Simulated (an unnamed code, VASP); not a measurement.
**NaCl: VASP beside the unnamed code**

```xyz
2
Lattice="0.0000 2.8027 2.8027 2.9684 0.0000 2.8027 2.9684 2.8027 0.0000" Properties=species:S:1:pos:R:3 pbc="T T T"
Na    0.0000    0.0000    0.0000
Cl    2.9684    2.8027    2.8027
```

Change from the starting cell: uniaxial_x strain +5.9%.

Alike in both runs: task single point; functional PBE; k mesh 8 × 8 × 8; occupations fermi-dirac, width 0.02 eV; no spin polarisation.

|  | VASP | unnamed code |
| --- | --- | --- |
| version | VASP 6.6.1 | unnamed code |
| potentials or method | VASP PAW PBE potentials, release 64 (Na_pv, Cl) | plane waves, PAW |
| plane-wave cutoff (eV) | 520 | 420 |
| valence electrons in the cell | 14 | 16 |

```tsv
	VASP	unnamed code	unnamed code less VASP
gap on the k mesh at the Fermi level (eV)	4.94	4.94	0.000
pressure (GPa)	-0.1	0.0	+0.03
traceless stress, the component that is largest in VASP (GPa)	-1.17	-1.16	+0.008
```

The functional is the same, so the differences come from potentials, cutoffs and numerics. VASP's potentials hold 14 valence electrons a cell and the unnamed code's 16, so a difference there can come from the potentials and not from the codes.

Time and hardware:

|  | VASP | unnamed code |
| --- | --- | --- |
| wall time | not given | 1.4 s |
| run on | 1 core | 4 threads |
| processor | Intel Xeon Platinum 8259CL (Skylake/Cascade Lake) | Arm Neoverse N1 |
| launch command | `mpirun -np 1 vasp_std > vasp.out` | `dft run input.yaml --threads 4 --pin off --max-ram 5529MiB --backend cpu --events-out ev --progress --plain --runs-dir out` |

Each time is that of a single run on a host shared with other jobs, which can slow it. A run may also have computed things that aren't shown. The unnamed code was a development build.
